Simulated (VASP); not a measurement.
A run of VASP 6.6.1:

INCAR

```
SYSTEM = Sc
  ALGO = Normal
  EDIFF = 1E-7
  ENCUT = 520
  GGA = PE
  ISIF = 2
  ISMEAR = -1
  LASPH = .True.
  LCHARG = .False.
  LREAL = .False.
  LWAVE = .False.
  NBANDS = 12
  NELM = 60
  PREC = Accurate
  SIGMA = 0.05
```

File KPOINTS:

```
k-points
0
Gamma
  12 12 12
  0 0 0
```

The input POSCAR:

```
Sc
1.0
    2.9384778900      0.0000000000      0.0000000000
    0.0000000000      2.9384778900      0.0000000000
    0.0000000000      0.0000000000      2.9384778900
Sc
1
Direct
    0.0000000000      0.0000000000      0.0000000000
```

Potentials or basis: VASP PAW PBE potentials, release 64 (Sc_sv).

The run is started by

```bash
$ cat potpaw_PBE.64/Sc_sv/POTCAR > POTCAR
$ mpirun -np 1 vasp_std > vasp.out
```

Hardware: 1 thread of Intel Xeon 6975P-C, with other jobs on the host.

Q: How long does it take, and how much memory?

A: Run time: 7.8 s on 1 thread of Intel Xeon 6975P-C, with other jobs on the host, peak memory 0.15 GiB. Counts: scf iterations 13, k points 84.
